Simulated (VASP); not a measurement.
# Cd2O (R-3m) in VASP: a series of runs

Runs on Cd2O. Level: PBE. Tasks: single point.

Everything below comes from runs of VASP 6.6.1. Logs are shortened: lines on timing, memory, paths and dates and some standing lists are left out, and cuts for length are marked.

### Step 1. The cell of the first run

It takes space group R-3m (No. 166, trigonal). The conventional cell has a = 3.457 Å, b = 3.457 Å, c = 16.011 Å, α = 90.00°, β = 90.00°, γ = 120.00°. Cd (site symmetry 3m) has 3 O at 2.40 Å and 1 Cd at 2.66 Å within 3.2 Å. Within 3.2 Å of O (site symmetry -3m) lie 6 Cd at 2.40 Å.

The cell was generated, and may not be a known phase.

### Step 2. Single point, PBE

File INCAR:

```
SYSTEM = Cd2O
ALGO = Normal
EDIFF = 1E-6
ENCUT = 600
GGA = PE
GGA_COMPAT = .FALSE.
ISIF = 2
ISMEAR = 0
LASPH = .TRUE.
LCHARG = .FALSE.
LREAL = .FALSE.
LWAVE = .FALSE.
NBANDS = 22
NELM = 120
PREC = Accurate
SIGMA = 0.1
```

File KPOINTS:

```
k-points
0
G
  6 6 6
  0 0 0
```

File POSCAR:

```
Cd2O
1.0
    1.7285366543      0.9979711027      5.3371326020
   -1.7285366543      0.9979711027      5.3371326020
    0.0000000000     -1.9959422053      5.3371326020
Cd O
2 1
Direct
    0.0831614003      0.0831614003      0.0831614003
    0.9168385997      0.9168385997      0.9168385997
    0.5000000000      0.5000000000      0.5000000000
```

Potentials or basis: VASP PAW PBE potentials, release 64 (Cd, O).

On the command line:

```console
$ cat potpaw_PBE.64/Cd/POTCAR potpaw_PBE.64/O/POTCAR > POTCAR
$ mpirun -np 1 vasp_std > vasp.out
```

OUTCAR:

```text
SYSTEM = Cd2O
   EDIFF = 1E-6
   ENCUT = 600
   GGA = PE
   ISIF = 2
   ISMEAR = 0
   LASPH = .TRUE.
   LREAL = .FALSE.
   NELM = 120
   PREC = Accurate

 ion  position               nearest neighbor table
   1  0.083  0.083  0.083-   3 2.40   3 2.40   3 2.40   2 2.66   2 3.34   2 3.34   2 3.34
   2  0.917  0.917  0.917-   3 2.40   3 2.40   3 2.40   1 2.66   1 3.34   1 3.34   1 3.34
   3  0.500  0.500  0.500-   1 2.40   1 2.40   2 2.40   2 2.40   1 2.40   2 2.40

  LATTYP: Found a trigonal (rhomboedric) cell.
 ALAT       =     5.6981373885
 COS(alpha) =     0.8159561330

  Lattice vectors:

 A1 = (   1.7285366543,   0.9979711027,   5.3371326020)
 A2 = (  -1.7285366543,   0.9979711027,   5.3371326020)
 A3 = (   0.0000000000,  -1.9959422053,   5.3371326020)

Analysis of symmetry for initial positions (statically):
=====================================================================
 Subroutine PRICEL returns:
 Original cell was already a primitive cell.

 Routine SETGRP: Setting up the symmetry group for a
 trigonal (rhombohedral) supercell.

 Subroutine GETGRP returns: Found 12 space group operations
 (whereof 12 operations were pure point group operations)
 out of a pool of 12 trial point group operations.

The static configuration has the point symmetry D_3d.

Analysis of symmetry for dynamics (positions and initial velocities):
=====================================================================
 Subroutine PRICEL returns:
 Original cell was already a primitive cell.

 Routine SETGRP: Setting up the symmetry group for a
 trigonal (rhombohedral) supercell.

 Subroutine GETGRP returns: Found 12 space group operations
 (whereof 12 operations were pure point group operations)
 out of a pool of 12 trial point group operations.

The dynamic configuration has the point symmetry D_3d.

 Subroutine INISYM returns: Found 12 space group operations
 (whereof 12 operations are pure point group operations),
 and found     1 'primitive' translations

----------------------------------------------------------------------------------------

                                     Primitive cell

  volume of cell :      55.2403

  direct lattice vectors                    reciprocal lattice vectors
[... 85 lines left out ...]
   LSORBIT =      F    spin-orbit coupling
   LASPH  =      T    aspherical Exc in radial PAW
   ENCUT  =  600.0 eV  44.10 Ry    6.64 a.u.  11.38 11.38 11.38*2*pi/ulx,y,z
   NELM   =    120;   NELMIN=  2; NELMDL= -5     # of ELM steps
   EDIFF  = 0.1E-05   stopping-criterion for ELM
   LREAL  =      F    real-space projection
   EDIFFG = 0.1E-04   stopping-criterion for IOM
   NSW    =      0    number of steps for IOM
   IBRION =     -1    ionic relax: 0-MD 1-quasi-New 2-CG
   NFREE  =      0    steps in history (QN), initial steepest desc. (CG)
   ISIF   =      2    stress and relaxation
   ISYM   =      2    0-nonsym 1-usesym 2-fastsym
   POTIM  = 0.5000    time-step for ionic-motion
   TEBEG  =    0.0;   TEEND  =   0.0 temperature during run
   PSTRESS=    0.0 pullay stress
   NELECT =      30.0000    total number of electrons
   NUPDOWN=      -1.0000    fix difference up-down
   EMIN   =  10.00;   EMAX   =-10.00  energy-range for DOS
   EFERMI =   0.00;   METHOD = LEGACY
   ISMEAR =     0;   SIGMA  =   0.10  broadening in eV -4-tet -1-fermi 0-gaus
   EFERMI_NEDOS =   21; number of points for ismear=-14 and -15
   IALGO  =     38    algorithm
   IMIX   =      4    mixing-type and parameters
     AMIX     =   0.40;   BMIX     =  1.00
     AMIX_MAG =   1.60;   BMIX_MAG =  1.00
  volume/ion in A,a.u.               =      18.41       124.26
  Fermi-wavevector in a.u.,A,eV,Ry     =   1.335662  2.524036 24.272707  1.783994
  Thomas-Fermi vector in A             =   2.464349
   LORBIT       =      0    0 simple, 1 ext, 2 COOP (PROOUT), +10 PAW based schemes
   GGA     = PE    functional components
   LHFCALC =     F    Hartree Fock is set to
   AEXX    =    0.0000 exact exchange contribution
   IVDW    =     0    specifies the selected vdW correction
   LEPSILON=     F    determine dielectric tensor
   LRPA    =     F    only Hartree local field effects (RPA)
 non-spin polarized calculation
 Gauss-broadening in eV      SIGMA  =   0.10
  energy-cutoff  :      600.00
  volume of cell :       55.24
 maximum number of plane-waves:      1861
 NGX is ok and might be reduce to    48

 number of electron      30.0000003 magnetization

 Free energy of the ion-electron system (eV)
  ---------------------------------------------------
  ext. energy  EPLUGINS =         0.00000000
  ---------------------------------------------------
  free energy    TOTEN  =        -8.17556707 eV

  energy without entropy =       -8.17164788  energy(sigma->0) =       -8.17360748

 E-fermi :   1.8955     XC(G=0): -10.5083

 val. band max:        1.8641415134   @ k =   0.5000   0.0000   0.0000
 cond. band min:       1.9250640190   @ k =  -0.3333   0.3333   0.0000
 fundamental gap:      0.0609225057
 Fermi energy:         1.8954824022

 k-point     1 :       0.0000    0.0000    0.0000
  band No.  band energies     occupation
      1     -16.1296      2.00000
      2      -6.8276      2.00000
      3      -6.5151      2.00000
      4      -6.5151      2.00000
      5      -6.3649      2.00000
      6      -6.2347      2.00000
[... 589 lines left out ...]
     21      10.6814      0.00000
     22      13.0493      0.00000

 [... further k-points ...]

------------------------ aborting loop because EDIFF is reached ----------------------------------------

  FORCE on cell =-STRESS in cart. coord.  units (eV):
  Direction    XX          YY          ZZ          XY          YZ          ZX
  --------------------------------------------------------------------------------------
  -------------------------------------------------------------------------------------
  Total       -0.0825074     -0.0825074      1.7010454      0.0000000      0.0000000      0.0000000
  in kB       -2.3930283     -2.3930283     49.3367670      0.0000000      0.0000000      0.0000000
  external PRESSURE =      14.8502368 kB  Pullay stress =       0.0000000 kB

 VOLUME and BASIS-vectors are now :
 -----------------------------------------------------------------------------
  energy-cutoff  :      600.00
  volume of cell :       55.24
      direct lattice vectors                 reciprocal lattice vectors
     1.728536654  0.997971103  5.337132602     0.289262018  0.167005504  0.062455509
    -1.728536654  0.997971103  5.337132602    -0.289262018  0.167005504  0.062455509
     0.000000000 -1.995942205  5.337132602     0.000000000 -0.334011007  0.062455509

 POSITION                                       TOTAL-FORCE (eV/Angst)
 -----------------------------------------------------------------------------------
      0.00000      0.00000      1.33153         0.000000      0.000000      0.016490
      0.00000      0.00000     14.67987         0.000000     -0.000000     -0.016490
      0.00000      0.00000      8.00570         0.000000      0.000000     -0.000000
 -----------------------------------------------------------------------------------
    total drift:                                0.000000     -0.000000     -0.000000

  FREE ENERGIE OF THE ION-ELECTRON SYSTEM (eV)
  ---------------------------------------------------
  free  energy   TOTEN  =        -8.1755670728 eV

  energy  without entropy=       -8.1716478821  energy(sigma->0) =       -8.17360748
```

Run time: 2.1 min. Hardware: 1 thread of Intel Xeon (Emerald Rapids), shared host; peak memory 0.32 GiB.

What came out:

```
Free energy            : -8.1756 eV
Pressure               : 1.5 GPa
Largest force          : 0.016 eV/Å
Band gap on the k mesh : zero (bands 15 and 16 overlap by 1.42 eV)
```

Forces on the atoms (eV/Å):
```
Cd   0.000  0.000  0.016
Cd   0.000  0.000 -0.016
O    0.000  0.000  0.000
```

Stress tensor (GPa, compression positive):
```
-0.24  0.00  0.00
 0.00 -0.24  0.00
 0.00  0.00  4.93
```

Caveat: the stress differs along the axes, from -0 to 5 GPa.

### Step 3. Single point, PBE

This run uses another cell than the first one, of 16.82 Å³/atom.

File INCAR:

```
SYSTEM = Cd2O
PREC = Accurate
ENCUT = 600
EDIFF = 1E-6
ISMEAR = 0
SIGMA = 0.2
LREAL = .FALSE.
LASPH = .TRUE.
NELM = 120
ALGO = Normal
ISIF = 2
LWAVE = .FALSE.
LCHARG = .FALSE.
GGA = PE
NBANDS = 22
GGA_COMPAT = .FALSE.
```

File KPOINTS:

```
regular mesh
0
G
  7 7 7
  0 0 0
```

File POSCAR:

```
Cd2O
1.0
    1.6730155373      0.9659159725      5.2028536636
   -1.6730155373      0.9659159725      5.2028536636
    0.0000000000     -1.9318319400      5.2028536645
Cd O
2 1
Direct
    0.2415236049      0.2415236049      0.2415236049
    0.7584763951      0.7584763951      0.7584763951
    0.0000000000      0.0000000000      0.0000000000
```

Potentials or basis: VASP PAW PBE potentials, release 64 (Cd, O).

On the command line:

```console
$ cat potpaw_PBE.64/Cd/POTCAR potpaw_PBE.64/O/POTCAR > POTCAR
$ mpirun -np 1 vasp_std > vasp.out
```

OUTCAR:

```text
SYSTEM = Cd2O
   PREC = Accurate
   ENCUT = 600
   EDIFF = 1E-6
   ISMEAR = 0
   LREAL = .FALSE.
   LASPH = .TRUE.
   NELM = 120
   ISIF = 2
   GGA = PE

 ion  position               nearest neighbor table
   1  0.242  0.242  0.242-   3 2.41   3 2.41   3 2.41   2 3.03   2 3.03   2 3.03   2 3.46   2 3.46
                             2 3.46
   2  0.758  0.758  0.758-   3 2.41   3 2.41   3 2.41   1 3.03   1 3.03   1 3.03   1 3.46   1 3.46
                             1 3.46
   3  0.000  0.000  0.000-   2 2.41   2 2.41   1 2.41   1 2.41   2 2.41   1 2.41

  LATTYP: Found a trigonal (rhomboedric) cell.
 ALAT       =     5.5499244048
 COS(alpha) =     0.8182577883

  Lattice vectors:

 A1 = (   1.6730155373,   0.9659159725,   5.2028536636)
 A2 = (  -1.6730155373,   0.9659159725,   5.2028536636)
 A3 = (   0.0000000000,  -1.9318319400,   5.2028536645)

Analysis of symmetry for initial positions (statically):
=====================================================================
 Subroutine PRICEL returns:
 Original cell was already a primitive cell.

 Routine SETGRP: Setting up the symmetry group for a
 trigonal (rhombohedral) supercell.

 Subroutine GETGRP returns: Found 12 space group operations
 (whereof 12 operations were pure point group operations)
 out of a pool of 12 trial point group operations.

The static configuration has the point symmetry D_3d.

Analysis of symmetry for dynamics (positions and initial velocities):
=====================================================================
 Subroutine PRICEL returns:
 Original cell was already a primitive cell.

 Routine SETGRP: Setting up the symmetry group for a
 trigonal (rhombohedral) supercell.

 Subroutine GETGRP returns: Found 12 space group operations
 (whereof 12 operations were pure point group operations)
 out of a pool of 12 trial point group operations.

The dynamic configuration has the point symmetry D_3d.

 Subroutine INISYM returns: Found 12 space group operations
 (whereof 12 operations are pure point group operations),
 and found     1 'primitive' translations

----------------------------------------------------------------------------------------

                                     Primitive cell

  volume of cell :      50.4466

  direct lattice vectors                    reciprocal lattice vectors
     1.673015537  0.965915973  5.202853664     0.298861540  0.172547791  0.064067405
    -1.673015537  0.965915973  5.202853664    -0.298861540  0.172547791  0.064067405
     0.000000000 -1.931831940  5.202853665     0.000000000 -0.345095581  0.064067405

  length of vectors
     5.549924405  5.549924405  5.549924405     0.350992297  0.350992297  0.350992297

  position of ions in fractional coordinates (direct lattice)
     0.241523605  0.241523605  0.241523605
     0.758476395  0.758476395  0.758476395
     0.000000000  0.000000000  0.000000000

  ion indices of the primitive-cell ions
   primitive index   ion index
                 1           1
                 2           2
                 3           3

----------------------------------------------------------------------------------------

 KPOINTS: regular mesh

Automatic generation of k-mesh.
 Grid dimensions read from file:
 generate k-points for:    7    7    7

 Generating k-lattice:

  Cartesian coordinates                     Fractional coordinates (reciprocal lattice)
     0.042694506  0.024649684  0.009152486     0.142857143  0.000000000 -0.000000000
    -0.042694506  0.024649684  0.009152486     0.000000000  0.142857143 -0.000000000
     0.000000000 -0.049299369  0.009152486    -0.000000000 -0.000000000  0.142857143

  Length of vectors
     0.050141757  0.050141757  0.050141757

  Shift w.r.t. Gamma in fractional coordinates (k-lattice)
     0.000000000  0.000000000  0.000000000

 Subroutine IBZKPT returns following result:
 ===========================================

 Found     44 irreducible k-points:

 Following reciprocal coordinates:
            Coordinates               Weight
  0.000000  0.000000  0.000000      1.000000
  0.142857 -0.000000  0.000000      6.000000
  0.285714 -0.000000  0.000000      6.000000
  0.428571 -0.000000  0.000000      6.000000
  0.142857  0.142857  0.000000      6.000000
  0.285714  0.142857  0.000000     12.000000
[... 16 lines left out ...]
  0.285714  0.285714  0.142857      6.000000
  0.428571  0.285714  0.142857     12.000000
 [... further k-points ...]
   k-points           NKPTS =     44   k-points in BZ     NKDIM =     44   number of bands    NBANDS=     22
   number of dos      NEDOS =    301   number of ions     NIONS =      3
   total plane-waves  NPLWV = 110592
   dimension x,y,z NGX =    48 NGY =   48 NGZ =   48
   dimension x,y,z NGXF=    96 NGYF=   96 NGZF=   96
   ions per type =               2   1
   NGX,Y,Z   is equivalent  to a cutoff of  14.38, 14.38, 14.38 a.u.
   NGXF,Y,Z  is equivalent  to a cutoff of  28.76, 28.76, 28.76 a.u.
 SYSTEM =  Cd2O
   PREC   = accura    normal or accurate (medium, high low for compatibility)
   ISTART =      0    job   : 0-new  1-cont  2-samecut
   ICHARG =      2    charge: 1-file 2-atom 10-const
   ISPIN  =      1    spin polarized calculation?
   LNONCOLLINEAR =      F non collinear calculations
   LSORBIT =      F    spin-orbit coupling
   LASPH  =      T    aspherical Exc in radial PAW
   ENCUT  =  600.0 eV  44.10 Ry    6.64 a.u.  11.08 11.08 11.08*2*pi/ulx,y,z
   NELM   =    120;   NELMIN=  2; NELMDL= -5     # of ELM steps
   EDIFF  = 0.1E-05   stopping-criterion for ELM
   LREAL  =      F    real-space projection
   EDIFFG = 0.1E-04   stopping-criterion for IOM
   NSW    =      0    number of steps for IOM
   IBRION =     -1    ionic relax: 0-MD 1-quasi-New 2-CG
   NFREE  =      0    steps in history (QN), initial steepest desc. (CG)
   ISIF   =      2    stress and relaxation
   ISYM   =      2    0-nonsym 1-usesym 2-fastsym
   POTIM  = 0.5000    time-step for ionic-motion
   TEBEG  =    0.0;   TEEND  =   0.0 temperature during run
   PSTRESS=    0.0 pullay stress
   NELECT =      30.0000    total number of electrons
   NUPDOWN=      -1.0000    fix difference up-down
   EMIN   =  10.00;   EMAX   =-10.00  energy-range for DOS
   EFERMI =   0.00;   METHOD = LEGACY
   ISMEAR =     0;   SIGMA  =   0.20  broadening in eV -4-tet -1-fermi 0-gaus
   EFERMI_NEDOS =   21; number of points for ismear=-14 and -15
   IALGO  =     38    algorithm
   IMIX   =      4    mixing-type and parameters
     AMIX     =   0.40;   BMIX     =  1.00
     AMIX_MAG =   1.60;   BMIX_MAG =  1.00
  volume/ion in A,a.u.               =      16.82       113.48
  Fermi-wavevector in a.u.,A,eV,Ry     =   1.376695  2.601577 25.786988  1.895290
  Thomas-Fermi vector in A             =   2.501917
   LORBIT       =      0    0 simple, 1 ext, 2 COOP (PROOUT), +10 PAW based schemes
   GGA     = PE    functional components
   LHFCALC =     F    Hartree Fock is set to
   AEXX    =    0.0000 exact exchange contribution
   IVDW    =     0    specifies the selected vdW correction
   LEPSILON=     F    determine dielectric tensor
   LRPA    =     F    only Hartree local field effects (RPA)
 non-spin polarized calculation
 Gauss-broadening in eV      SIGMA  =   0.20
  energy-cutoff  :      600.00
  volume of cell :       50.45
 maximum number of plane-waves:      1710
 NGX is ok and might be reduce to    48

 number of electron      30.0000005 magnetization

 Free energy of the ion-electron system (eV)
  ---------------------------------------------------
  ext. energy  EPLUGINS =         0.00000000
  ---------------------------------------------------
  free energy    TOTEN  =        -8.18702316 eV

  energy without entropy =       -8.17555877  energy(sigma->0) =       -8.18129097

 E-fermi :   2.6888     XC(G=0): -11.0821

 val. band max:        2.6839430915   @ k =  -0.2857   0.4286   0.1429
 cond. band min:       2.6899428645   @ k =   0.2857   0.2857   0.2857
 fundamental gap:      0.0059997730
 Fermi energy:         2.6888158990

 k-point     1 :       0.0000    0.0000    0.0000
  band No.  band energies     occupation
      1     -15.4235      2.00000
      2      -6.3837      2.00000
      3      -6.0720      2.00000
      4      -6.0720      2.00000
      5      -5.9395      2.00000
      6      -5.9395      2.00000
[... 574 lines left out ...]
      6      -5.8188      2.00000
[... 14 lines left out ...]
     21      14.1180      0.00000
     22      15.2186      0.00000

 [... further k-points ...]

------------------------ aborting loop because EDIFF is reached ----------------------------------------

  FORCE on cell =-STRESS in cart. coord.  units (eV):
  Direction    XX          YY          ZZ          XY          YZ          ZX
  --------------------------------------------------------------------------------------
  -------------------------------------------------------------------------------------
  Total        0.1798342      0.1798342      0.1640990      0.0000000     -0.0000000      0.0000000
  in kB        5.7115071      5.7115071      5.2117584      0.0000000     -0.0000000      0.0000000
  external PRESSURE =       5.5449242 kB  Pullay stress =       0.0000000 kB

 VOLUME and BASIS-vectors are now :
 -----------------------------------------------------------------------------
  energy-cutoff  :      600.00
  volume of cell :       50.45
      direct lattice vectors                 reciprocal lattice vectors
     1.673015537  0.965915973  5.202853664     0.298861540  0.172547791  0.064067405
    -1.673015537  0.965915973  5.202853664    -0.298861540  0.172547791  0.064067405
     0.000000000 -1.931831940  5.202853665     0.000000000 -0.345095581  0.064067405

 POSITION                                       TOTAL-FORCE (eV/Angst)
 -----------------------------------------------------------------------------------
      0.00000      0.00000      3.76984         0.000000     -0.000000     -0.053445
      0.00000      0.00000     11.83873         0.000000      0.000000      0.053445
      0.00000      0.00000      0.00000         0.000000      0.000000      0.000000
 -----------------------------------------------------------------------------------
    total drift:                               -0.000000     -0.000000      0.000000

  FREE ENERGIE OF THE ION-ELECTRON SYSTEM (eV)
  ---------------------------------------------------
  free  energy   TOTEN  =        -8.1870231591 eV

  energy  without entropy=       -8.1755587709  energy(sigma->0) =       -8.18129097
```

stdout:

```text
POSCAR found type information on POSCAR CdO
 POSCAR found :  2 types and       3 ions
 scaLAPACK will be used
 LDA part: xc-table for (Slater+PW92), standard interpolation
 POSCAR, INCAR and KPOINTS ok, starting setup
 FFT: planning ... GRIDC
 FFT: planning ... GRID_SOFT
 FFT: planning ... GRID
 WAVECAR not read
 entering main loop
```

It took 99 s on 1 thread of Intel Xeon 8481C, shared host; peak memory 0.33 GiB.

What came out:

```yaml
Free_energy: -8.1870 eV
Pressure: 0.6 GPa
Largest_force: 0.053 eV/Å
Band_gap_on_the_k_mesh: zero (bands 15 and 16 overlap by 1.13 eV)
```

Forces in eV/Å, atoms in the order of the input:
```
Cd   0.000  0.000 -0.053
Cd   0.000  0.000  0.053
O    0.000  0.000  0.000
```

The gap in the log of VASP goes by the Fermi energy; the results here count the filled bands.